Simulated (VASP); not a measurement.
Input of a VASP 6.6.1 run:

Contents of INCAR:

```
SYSTEM = C
ALGO = Normal
EDIFF = 1E-6
ENCUT = 600
GGA = CA
GGA_COMPAT = .FALSE.
ISIF = 2
ISMEAR = 0
LASPH = .TRUE.
LCHARG = .FALSE.
LREAL = .FALSE.
LWAVE = .FALSE.
NBANDS = 26
NELM = 120
PREC = Accurate
SIGMA = 0.1
```

File KPOINTS:

```
k-points
0
G
  6 6 6
  0 0 0
```

File POSCAR:

```
C
1.0
   -2.4217198476      2.4217198476      2.4217198476
    2.4217198476     -2.4217198476      2.4217198476
    2.4217198476      2.4217198476     -2.4217198476
C
8
Direct
    0.3253069600      0.0000000000      0.0000000000
    0.6746930400      0.6746930400      0.6746930400
    0.0000000000      0.3253069600      0.0000000000
    0.0000000000      0.0000000000      0.3253069600
    0.0000000000      0.6746930400      0.0000000000
    0.3253069600      0.3253069600      0.3253069600
    0.6746930400      0.0000000000      0.0000000000
    0.0000000000      0.0000000000      0.6746930400
```

Potentials or basis: VASP PAW LDA potentials, release 64 (C).

Launch:

```sh
$ cat potpaw_LDA.64/C/POTCAR > POTCAR
$ mpirun -np 1 vasp_std > vasp.out
```

(1) Estimate the pressure.

(2) Predict the band gap on the k mesh.

(3) What does it give for the largest force?

## Answers

(1) -4.1 GPa.

(2) 2.89 eV (least direct gap 3.79 eV).

(3) 0.032 eV/Å.

Caveat: the cell stands under tension.

Timing: the LDA single point behind this (8 atoms in its input) took 44 s of wall time on one MPI rank of Intel Xeon 8481C. The host was shared with other jobs, which can slow a run.
